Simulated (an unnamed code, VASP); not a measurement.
**One calculation of SnTe, two programs**

The input INCAR:

```
  ALGO = Normal
  EDIFF = 1E-7
  EDIFFG = -0.01
  ENCUT = 500
  GGA = PS
  GGA_COMPAT = False
  IBRION = 2
  ISIF = 3
  ISMEAR = 1
  LASPH = True
  LCHARG = False
  LREAL = False
  LWAVE = False
  NELM = 120
  NELMIN = 4
  NSW = 60
  PREC = Accurate
  SIGMA = 0.01
```

File KPOINTS:

```
k-points
0
Gamma
  5 5 5
```

POSCAR

```
SnTe
1.0
    0.0000000000      3.1508500000      3.1508500000
    3.1508500000      0.0000000000      3.1508500000
    3.1508500000      3.1508500000      0.0000000000
Sn Te
1 1
Direct
    0.0000000000      0.0000000000      0.0000000000
    0.5000000000      0.5000000000      0.5000000000
```

Input for the unnamed code:

```yaml
crystal:
  lattice:
    - [0.0, 3.15085, 3.15085]
    - [3.15085, 0.0, 3.15085]
    - [3.15085, 3.15085, 0.0]
  atoms:
    - { symbol: Sn, position: [0.0, 0.0, 0.0] }
    - { symbol: Te, position: [0.5, 0.5, 0.5] }
basis:
  ecutwfc: 420.0
kpoints:
  mp_grid:
    grid: [5, 5, 5]
hamiltonian:
  xc: pbesol
  dispersion: none
scf:
  occupations:
    method: cold
    width: 0.01
relax:
  max_steps: 40
  cell: {}
```

Alike in both runs: task relaxation of cell and atoms; functional PBEsol; k mesh 5 × 5 × 5; no spin polarisation.

|  | VASP | unnamed code |
| --- | --- | --- |
| version | VASP 6.6.1 | unnamed code |
| potentials or method | VASP PAW PBE potentials, release 64 (Sn_d, Te), cutoff 500 eV | plane waves, PAW |
| occupations | methfessel-paxton of order 1, width 0.01 eV | cold, width 0.01 eV |
| valence electrons in the cell | 20 | 30 |

|  | VASP | unnamed code | unnamed code less VASP |
| --- | --- | --- | --- |
| relaxed volume (Å³/atom) | 31.02 | 31.02 | -0.004 |
| relaxed length of the cell vector where the two differ most in proportion (Å) | 4.444 | 4.443 | -0.0002 |

VASP's potentials were made for PBE, not for PBEsol. VASP's potentials hold 20 valence electrons a cell and the unnamed code's 30, so a difference there can come from the potentials and not from the codes.

Neither program's run includes spin-orbit coupling.
